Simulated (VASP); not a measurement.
# Y4C3 (Pm-3m) in VASP: a series of runs

Runs on Y4C3. Level: PBE. Tasks: single point, relaxation of cell and atoms.

All numbers are computed with VASP 6.6.1; they aren't measurements. Logs are shortened: lines on timing, memory, paths and dates and some standing lists are left out, and cuts for length are marked.

## (1) The cell of the first run

Symmetry: Pm-3m, No. 221, cubic system. Conventional cell: a = 5.068 Å, b = 5.068 Å, c = 5.068 Å, α = 90.00°, β = 90.00°, γ = 90.00°. Within 3.3 Å of Y (site symmetry 4/mmm) lie 4 C at 2.53 Å. Y (site symmetry m-3m) has 6 C at 2.53 Å within 3.3 Å. C (site symmetry 4/mmm) has 6 Y at 2.53 Å within 3.3 Å.

The cell was generated, and may not be a known phase.

## (2) Single point, PBE

INCAR

```
  PREC = Accurate
  ENCUT = 520
  EDIFF = 1E-7
  ISMEAR = 0
  SIGMA = 0.1
  LREAL = False
  LASPH = True
  NELM = 60
  ALGO = Normal
  ISIF = 2
  LWAVE = False
  LCHARG = False
  GGA = PE
  NBANDS = 37
```

KPOINTS

```
Automatic mesh
0
Gamma
  4 4 4
```

POSCAR

```
Y4C3
1.0
    5.0678656927      0.0000000000      0.0000000000
    0.0000000000      5.0678656927      0.0000000000
    0.0000000000      0.0000000000      5.0678656927
Y C
4 3
Direct
    0.5000000000      0.0000000000      0.0000000000
    0.0000000000      0.5000000000      0.0000000000
    0.0000000000      0.0000000000      0.5000000000
    0.5000000000      0.5000000000      0.5000000000
    0.0000000000      0.5000000000      0.5000000000
    0.5000000000      0.0000000000      0.5000000000
    0.5000000000      0.5000000000      0.0000000000
```

Potentials or basis: VASP PAW PBE potentials, release 64 (Y_sv, C).

Started as:

```
cat potpaw_PBE.64/Y_sv/POTCAR potpaw_PBE.64/C/POTCAR > POTCAR
mpirun -np 1 vasp_std > vasp.out
```

OUTCAR:

```text
PREC = Accurate
   ENCUT = 520
   EDIFF = 1E-7
   ISMEAR = 0
   LREAL = False
   LASPH = True
   NELM = 60
   ISIF = 2
   GGA = PE

 ion  position               nearest neighbor table
   1  0.500  0.000  0.000-   6 2.53   7 2.53   6 2.53   7 2.53   3 3.58   3 3.58   4 3.58   4 3.58
                             2 3.58   4 3.58   2 3.58   4 3.58   2 3.58   3 3.58   3 3.58   2 3.58
   2  0.000  0.500  0.000-   5 2.53   7 2.53   5 2.53   7 2.53   3 3.58   3 3.58   4 3.58   4 3.58
                             1 3.58   3 3.58   3 3.58   1 3.58   4 3.58   1 3.58   4 3.58   1 3.58
   3  0.000  0.000  0.500-   5 2.53   6 2.53   5 2.53   6 2.53   2 3.58   1 3.58   2 3.58   2 3.58
                             4 3.58   4 3.58   2 3.58   1 3.58   4 3.58   1 3.58   1 3.58   4 3.58
   4  0.500  0.500  0.500-   5 2.53   6 2.53   7 2.53   7 2.53   6 2.53   5 2.53   1 3.58   2 3.58
                             1 3.58   1 3.58   3 3.58   2 3.58   1 3.58   2 3.58   3 3.58   3 3.58
   5  0.000  0.500  0.500-   2 2.53   3 2.53   4 2.53   2 2.53   3 2.53   4 2.53
   6  0.500  0.000  0.500-   1 2.53   3 2.53   4 2.53   1 2.53   4 2.53   3 2.53
   7  0.500  0.500  0.000-   1 2.53   2 2.53   4 2.53   4 2.53   1 2.53   2 2.53

  LATTYP: Found a simple cubic cell.
 ALAT       =     5.0678656927

  Lattice vectors:

 A1 = (   5.0678656927,   0.0000000000,   0.0000000000)
 A2 = (   0.0000000000,   5.0678656927,   0.0000000000)
 A3 = (   0.0000000000,   0.0000000000,   5.0678656927)

Analysis of symmetry for initial positions (statically):
=====================================================================
 Subroutine PRICEL returns:
 Original cell was already a primitive cell.

 Routine SETGRP: Setting up the symmetry group for a
 simple cubic supercell.

 Subroutine GETGRP returns: Found 48 space group operations
 (whereof 48 operations were pure point group operations)
 out of a pool of 48 trial point group operations.

The static configuration has the point symmetry O_h .

Analysis of symmetry for dynamics (positions and initial velocities):
=====================================================================
 Subroutine PRICEL returns:
 Original cell was already a primitive cell.

 Routine SETGRP: Setting up the symmetry group for a
 simple cubic supercell.

 Subroutine GETGRP returns: Found 48 space group operations
 (whereof 48 operations were pure point group operations)
 out of a pool of 48 trial point group operations.

The dynamic configuration has the point symmetry O_h .

 Subroutine INISYM returns: Found 48 space group operations
 (whereof 48 operations are pure point group operations),
 and found     1 'primitive' translations

[... 96 lines left out ...]
   ISYM   =      2    0-nonsym 1-usesym 2-fastsym
   POTIM  = 0.5000    time-step for ionic-motion
   TEBEG  =    0.0;   TEEND  =   0.0 temperature during run
   PSTRESS=    0.0 pullay stress
   NELECT =      56.0000    total number of electrons
   NUPDOWN=      -1.0000    fix difference up-down
   EMIN   =  10.00;   EMAX   =-10.00  energy-range for DOS
   EFERMI =   0.00;   METHOD = LEGACY
   ISMEAR =     0;   SIGMA  =   0.10  broadening in eV -4-tet -1-fermi 0-gaus
   EFERMI_NEDOS =   21; number of points for ismear=-14 and -15
   IALGO  =     38    algorithm
   IMIX   =      4    mixing-type and parameters
     AMIX     =   0.40;   BMIX     =  1.00
     AMIX_MAG =   1.60;   BMIX_MAG =  1.00
  volume/ion in A,a.u.               =      18.59       125.48
  Fermi-wavevector in a.u.,A,eV,Ry     =   1.235888  2.335489 20.781795  1.527419
  Thomas-Fermi vector in A             =   2.370519
   LORBIT       =      0    0 simple, 1 ext, 2 COOP (PROOUT), +10 PAW based schemes
   GGA     = PE    functional components
   LHFCALC =     F    Hartree Fock is set to
   AEXX    =    0.0000 exact exchange contribution
   IVDW    =     0    specifies the selected vdW correction
   LEPSILON=     F    determine dielectric tensor
   LRPA    =     F    only Hartree local field effects (RPA)
 non-spin polarized calculation
 Gauss-broadening in eV      SIGMA  =   0.10
  energy-cutoff  :      520.00
  volume of cell :      130.16
 maximum number of plane-waves:      3544
 NGX is ok and might be reduce to    40

 number of electron      56.0000006 magnetization

 Free energy of the ion-electron system (eV)
  ---------------------------------------------------
  ext. energy  EPLUGINS =         0.00000000
  ---------------------------------------------------
  free energy    TOTEN  =       -54.38827456 eV

  energy without entropy =      -54.35509271  energy(sigma->0) =      -54.37168364

 E-fermi :   3.3218     XC(G=0): -10.4686

 val. band max:        3.2968993858   @ k =   0.2500   0.0000   0.0000
 cond. band min:       3.3427160633   @ k =   0.5000   0.2500   0.2500
 fundamental gap:      0.0458166776
 Fermi energy:         3.3218465326

 k-point     1 :       0.0000    0.0000    0.0000
  band No.  band energies     occupation
      1     -38.0584      2.00000
      2     -37.9861      2.00000
      3     -37.9861      2.00000
      4     -36.9666      2.00000
      5     -18.4024      2.00000
      6     -18.4024      2.00000
[... 389 lines left out ...]
     36       9.2680      0.00000
     37       9.4129      0.00000

------------------------ aborting loop because EDIFF is reached ----------------------------------------

  FORCE on cell =-STRESS in cart. coord.  units (eV):
  Direction    XX          YY          ZZ          XY          YZ          ZX
  --------------------------------------------------------------------------------------
  -------------------------------------------------------------------------------------
  Total        0.0253118      0.0253118      0.0253118      0.0000000     -0.0000000      0.0000000
  in kB        0.3115719      0.3115719      0.3115719      0.0000000     -0.0000000      0.0000000
  external PRESSURE =       0.3115719 kB  Pullay stress =       0.0000000 kB

 VOLUME and BASIS-vectors are now :
 -----------------------------------------------------------------------------
  energy-cutoff  :      520.00
  volume of cell :      130.16
      direct lattice vectors                 reciprocal lattice vectors
     5.067865693  0.000000000  0.000000000     0.197321725  0.000000000  0.000000000
     0.000000000  5.067865693  0.000000000     0.000000000  0.197321725  0.000000000
     0.000000000  0.000000000  5.067865693     0.000000000  0.000000000  0.197321725

 POSITION                                       TOTAL-FORCE (eV/Angst)
 -----------------------------------------------------------------------------------
      2.53393      0.00000      0.00000         0.000000      0.000000      0.000000
      0.00000      2.53393      0.00000         0.000000      0.000000      0.000000
      0.00000      0.00000      2.53393         0.000000      0.000000      0.000000
      2.53393      2.53393      2.53393         0.000000      0.000000      0.000000
      0.00000      2.53393      2.53393         0.000000      0.000000      0.000000
      2.53393      0.00000      2.53393         0.000000      0.000000      0.000000
      2.53393      2.53393      0.00000         0.000000      0.000000      0.000000
 -----------------------------------------------------------------------------------
    total drift:                                0.000000      0.000000      0.000000

  FREE ENERGIE OF THE ION-ELECTRON SYSTEM (eV)
  ---------------------------------------------------
  free  energy   TOTEN  =       -54.3882745629 eV

  energy  without entropy=      -54.3550927103  energy(sigma->0) =      -54.37168364
```

OSZICAR:

```text
N       E                     dE             d eps       ncg     rms          rms(c)
DAV:   1     0.305895292751E+03    0.30590E+03   -0.28241E+04   740   0.148E+03
DAV:   2    -0.361860629963E+02   -0.34208E+03   -0.32965E+03   873   0.355E+02
DAV:   3    -0.668250922241E+02   -0.30639E+02   -0.30363E+02  1112   0.732E+01
DAV:   4    -0.684579609398E+02   -0.16329E+01   -0.16302E+01  1091   0.163E+01
DAV:   5    -0.685096878127E+02   -0.51727E-01   -0.51724E-01  1048   0.267E+00    0.604E+01
DAV:   6    -0.560395516461E+02    0.12470E+02   -0.14152E+02   850   0.292E+01    0.574E+01
DAV:   7    -0.543979434708E+02    0.16416E+01   -0.13519E+01   889   0.106E+01    0.390E+01
DAV:   8    -0.544638662064E+02   -0.65923E-01   -0.17276E+00   921   0.569E+00    0.635E+00
DAV:   9    -0.543971544694E+02    0.66712E-01   -0.25611E-01   917   0.175E+00    0.204E+00
DAV:  10    -0.543914162795E+02    0.57382E-02   -0.11014E-01   871   0.121E+00    0.148E+00
DAV:  11    -0.543882730526E+02    0.31432E-02   -0.14600E-02   831   0.454E-01    0.556E-01
DAV:  12    -0.543882919548E+02   -0.18902E-04   -0.17827E-03   944   0.212E-01    0.852E-02
DAV:  13    -0.543882835170E+02    0.84378E-05   -0.17180E-04  1027   0.568E-02    0.841E-02
DAV:  14    -0.543882766979E+02    0.68191E-05   -0.41329E-05   854   0.329E-02    0.221E-02
DAV:  15    -0.543882752270E+02    0.14709E-05   -0.57887E-06   990   0.101E-02    0.915E-03
DAV:  16    -0.543882747210E+02    0.50597E-06   -0.44197E-07   774   0.393E-03    0.389E-03
DAV:  17    -0.543882745014E+02    0.21960E-06   -0.27385E-07   718   0.249E-03    0.184E-03
DAV:  18    -0.543882745629E+02   -0.61427E-07   -0.26937E-08   490   0.886E-04
   1 F= -.54388275E+02 E0= -.54371684E+02  d E =-.331819E-01
```

Wall time 66 s (1 thread of Intel Xeon Platinum 8375C at 2.90GHz (Ice Lake), shared host); peak memory 0.26 GiB.

Results:

```
Free energy            : -54.3883 eV
Pressure               : 0.0 GPa
Band gap on the k mesh : zero (bands 28 and 29 overlap by 1.03 eV)
```

Levels at points of the mesh, in eV from the Fermi level:
| k point | band 24 | band 25 | band 26 | band 27 | band 28 | band 29 | band 30 | band 31 | band 32 | band 33 |
| --- | --- | --- | --- | --- | --- | --- | --- | --- | --- | --- |
| (0.00, 0.00, 0.00) | 0.18 | 0.18 | 0.18 | 0.86 | 0.86 | 0.86 | 1.37 | 1.37 | 1.37 | 2.89 |
| (0.50, 0.00, 0.00) | -0.87 | -0.60 | -0.35 | -0.35 | 0.73 | 0.73 | 1.06 | 1.44 | 2.59 | 2.59 |
| (0.50, 0.50, 0.00) | -0.96 | -0.71 | -0.70 | -0.70 | -0.63 | 0.18 | 1.19 | 1.95 | 1.95 | 4.42 |
| (0.50, 0.50, 0.50) | -1.25 | -1.25 | -1.25 | -0.99 | -0.99 | 1.10 | 1.55 | 1.55 | 1.55 | 5.65 |

## (3) Relaxation of cell and atoms, PBE

This run uses another cell than the first one, of 12.15 Å³/atom.

INCAR

```
SYSTEM = Y4C3
ALGO = Normal
EDIFF = 1E-6
EDIFFG = -0.04
ENCUT = 600
GGA = PE
IBRION = 2
ISIF = 3
ISMEAR = 0
LASPH = .TRUE.
LCHARG = .FALSE.
LREAL = .FALSE.
LWAVE = .FALSE.
NELM = 60
NSW = 90
PREC = Accurate
SIGMA = 0.1
```

KPOINTS

```
k-points
0
G
  4 4 4
  0 0 0
```

Changes to POSCAR since step 2:

```diff
@@ -2,5 +2,5 @@
 1.0
-    5.0678656927      0.0000000000      0.0000000000
-    0.0000000000      5.0678656927      0.0000000000
-    0.0000000000      0.0000000000      5.0678656927
+    4.3979548900      0.0000000000      0.0000000000
+    0.0000000000      4.3979548900      0.0000000000
+    0.0000000000      0.0000000000      4.3979548900
 Y C
```

Potentials or basis: VASP PAW PBE potentials, release 64 (Y_sv, C).

Started as:

```
cat potpaw_PBE.64/Y_sv/POTCAR potpaw_PBE.64/C/POTCAR > POTCAR
mpirun -np 1 vasp_std > vasp.out
```

It took 3.9 min on 1 thread of Intel Xeon Platinum 8375C at 2.90GHz (Ice Lake), shared host; peak memory 0.23 GiB.

The run converged. Its results:

```yaml
Free_energy: -54.3722 eV
Relaxed_volume: 18.57 Å³/atom
Relaxed_cell: a = 5.065 Å, b = 5.065 Å, c = 5.065 Å, α = 90.00°, β = 90.00°, γ = 90.00°
Space_group_after_relaxing_to_0.1_Å: Pm-3m (No. 221)
Energy_gained_by_relaxing: 1360.2 meV/atom
Ionic_steps: 5
Pressure_after_relaxing: 0.1 GPa
Band_gap_on_the_k_mesh: zero (bands 28 and 29 overlap by 1.04 eV)
```

Step by step:
```csv
step,energy change (eV),largest force (eV/Å),pressure (GPa),volume (Å³)
1,0.0000,0.0000,93.16,85.07
2,-2.5607,0.0000,-20.58,205.09
3,-9.4948,0.0000,-2.56,133.30
4,-9.5189,0.0000,-0.78,131.02
5,-9.5213,0.0000,0.07,129.97
```

Final structure:
```
Y C
1.0
     5.06538    0.00000    0.00000
     0.00000    5.06538    0.00000
     0.00000    0.00000    5.06538
Y C
4 3
Cartesian
  2.5327 0.0000 0.0000
  0.0000 2.5327 0.0000
  0.0000 0.0000 2.5327
  2.5327 2.5327 2.5327
  0.0000 2.5327 2.5327
  2.5327 0.0000 2.5327
  2.5327 2.5327 0.0000
```

Levels at points of the mesh, in eV from the Fermi level:
| k point | band 25 | band 26 | band 27 | band 28 | band 29 | band 30 | band 31 | band 32 |
| --- | --- | --- | --- | --- | --- | --- | --- | --- |
| (0.00, 0.00, 0.00) | 0.18 | 0.18 | 0.86 | 0.86 | 0.86 | 1.37 | 1.37 | 1.37 |
| (0.50, 0.00, 0.00) | -0.60 | -0.35 | -0.35 | 0.73 | 0.73 | 1.06 | 1.44 | 2.60 |
| (0.50, 0.50, 0.00) | -0.71 | -0.70 | -0.70 | -0.63 | 0.18 | 1.19 | 1.95 | 1.95 |
| (0.50, 0.50, 0.50) | -1.25 | -1.25 | -0.99 | -0.99 | 1.10 | 1.55 | 1.55 | 1.55 |

Caveat: the volume moved by over 15 % at a fixed basis, so the end points are rough.

The gap in the log of VASP goes by the Fermi energy; the results here count the filled bands.